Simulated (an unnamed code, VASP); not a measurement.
This is a calculation of Yb for the unnamed code.

File input.yaml:

```yaml
crystal:
  lattice:
    - [0.0, 2.7431, 2.7431]
    - [2.7431, 0.0, 2.7431]
    - [2.7431, 2.7431, 0.0]
  atoms:
    - { symbol: Yb, position: [0.0, 0.0, 0.0], spin: 2.0 }
hamiltonian:
  xc: pbesol
  pseudopotentials: { kind: paw }
magnetization:
  spin_polarized: true
  initial_magnetization: 2.0
  spin_locking: { lock_magnetization: hard }
kpoints:
  mp_grid: { grid: [7, 7, 7] }
scf:
  occupations: { method: fermi_dirac, width: 0.05 }
  lower_state_search: "off"
output:
  forces: true
  stress: true
  eigenvalues: true
```

Potentials or basis: unnamed-code PAW.

Run with:

```sh
$ dft run input.yaml --threads 2 --pin off --max-ram 5632MiB --backend cpu --events-out ev --progress --plain --runs-dir out
```

Set up the same calculation for VASP 6.6.1. Potentials there: VASP PAW PBE potentials, release 64 (Yb).

As run (the cutoff follows the program's own potentials):

File INCAR:

```
SYSTEM = Yb
ALGO = Normal
EDIFF = 1E-6
ENCUT = 520
GGA = PS
ISIF = 2
ISMEAR = -1
ISPIN = 2
LASPH = .True.
LCHARG = .False.
LMAXMIX = 6
LORBIT = 11
LREAL = .False.
LWAVE = .False.
MAGMOM = 2
NBANDS = 22
NELM = 150
NUPDOWN = 2.0
PREC = Accurate
SIGMA = 0.05
```

Contents of KPOINTS:

```
k-points
0
Gamma
  7 7 7
  0 0 0
```

The input POSCAR:

```
Yb
1.0
    0.0000000000      2.7431000000      2.7431000000
    2.7431000000      0.0000000000      2.7431000000
    2.7431000000      2.7431000000      0.0000000000
Yb
1
Direct
    0.0000000000      0.0000000000      0.0000000000
```

Potentials or basis: VASP PAW PBE potentials, release 64 (Yb).

Run with:

```console
$ cat potpaw_PBE.64/Yb/POTCAR > POTCAR
$ mpirun -np 1 vasp_std > vasp.out
```

Both were run:

|  | VASP | unnamed code | unnamed code less VASP |
| --- | --- | --- | --- |
| pressure (GPa) | -3.7 | -3.6 | +0.05 |
| net moment per atom (μB) | 2.00 | 2.00 | 0.000 |
| size of the moment on the site where the two differ most (μB) | 0.89 | 1.28 | +0.398 |

VASP's potentials were made for PBE, not for PBEsol. Site moments also hang on the region over which each program counts them.

Neither program's run includes spin-orbit coupling.

Run times:

|  | unnamed code | VASP |
| --- | --- | --- |
| wall time | 1.4 s | not given |
| run on | 2 threads | 1 core |
| processor | Intel Xeon Platinum 8488C (Sapphire Rapids) | virtual AMD Turin |
| launch command | `dft run input.yaml --threads 2 --pin off --max-ram 5632MiB --backend cpu --events-out ev --progress --plain --runs-dir out` | `mpirun -np 1 vasp_std > vasp.out` |

Each run was timed once on a shared host, so it is rough. A time includes anything else that the run computed. The unnamed code was a development build.
